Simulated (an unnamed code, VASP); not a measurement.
**Ge: VASP beside the unnamed code**

INCAR

```
SYSTEM = Ge
PREC     = Accurate       ! precision mode
ENCUT    = 520            ! plane-wave cutoff, eV
EDIFF    = 1E-6           ! SCF threshold, eV
ISMEAR   = -1             ! smearing method
SIGMA    = 0.02           ! smearing width, eV
LREAL    = .False.        ! projectors in reciprocal space
LASPH    = .True.         ! aspherical terms in the spheres
NELM     = 60             ! most SCF steps
ALGO     = Normal         ! electronic algorithm
ISIF     = 2              ! what is computed and relaxed
LWAVE    = .False.        ! write WAVECAR
LCHARG   = .False.        ! write CHGCAR
LDIPOL   = .True.       
IDIPOL   = 3            
DIPOL    = 0.5 0.5 0.500
GGA      = PS             ! functional
NBANDS   = 51             ! bands
```

Contents of KPOINTS:

```
regular mesh
0
Gamma
  7 7 1
  0 0 0
```

File POSCAR:

```
Ge
1.0
    4.0132604624      0.0000000000      0.0000000000
   -2.0066302312      3.4755855125      0.0000000000
    0.0000000000      0.0000000000     23.3728000000
Ge
6
Direct
    0.0000000000      0.0000000000      0.3422775565
    0.3333333340      0.6666666660      0.3773269879
    0.3333333340      0.6666666660      0.4824752835
    0.6666666670      0.3333333330      0.5175247157
    0.6666666670      0.3333333330      0.6226730113
    0.0000000000      0.0000000000      0.6577224435
```

Input for the unnamed code:

```yaml
crystal:
  lattice:
    - [4.0132604624, 0.0, 0.0]
    - [-2.0066302312, 3.4755855125, 0.0]
    - [0.0, 0.0, 23.3728]
  atoms:
    - { symbol: Ge, position: [0.0, 0.0, 0.3422775565] }
    - { symbol: Ge, position: [0.333333334, 0.666666666, 0.3773269879] }
    - { symbol: Ge, position: [0.333333334, 0.666666666, 0.4824752835] }
    - { symbol: Ge, position: [0.666666667, 0.333333333, 0.5175247157] }
    - { symbol: Ge, position: [0.666666667, 0.333333333, 0.6226730113] }
    - { symbol: Ge, position: [0.0, 0.0, 0.6577224435] }
kpoints:
  mp_grid: { grid: [7, 7, 1] }
scf:
  occupations: { method: fermi_dirac, width: 0.02 }
hamiltonian:
  xc: pbesol
  pseudopotentials: { kind: paw }
output:
  forces: true
  stress: true
  eigenvalues: true
  populations: true
efield:
  axis: 3
  amplitude: 0
  dipole_correction: true
```

Alike in both runs: task single point; functional PBEsol; k mesh 7 × 7 × 1; occupations fermi-dirac, width 0.02 eV; no spin polarisation.

|  | VASP | unnamed code |
| --- | --- | --- |
| version | VASP 6.6.1 | unnamed code |
| potentials or method | VASP PAW PBE potentials, release 64 (Ge_d) | PAW with the unnamed code's default frozen-core files, scalar-relativistic |
| plane-wave cutoff (eV) | 520 | 420 |
| valence electrons in the cell | 84 | 84 |

```csv
,VASP,unnamed code,unnamed code less VASP
rms of the force components (eV/Å),0.202,0.201,-0.0011
```

VASP's potentials were made for PBE, not for PBEsol. Atom by atom the forces differ by 0.001 eV/Å (rms over components).

Run times:

- unnamed code: 3.6 s of wall time on 2 threads of an Intel Xeon 6975P-C (Granite Rapids), started by `dft run input.yaml --threads 2 --pin off --max-ram 4096MiB --backend cpu --events-out ev --progress --plain --runs-dir out`.

Each time is that of a single run on a host shared with other jobs, which can slow it. A time includes anything else that the run computed. The unnamed code was a development build. These times show the scale of the cost.
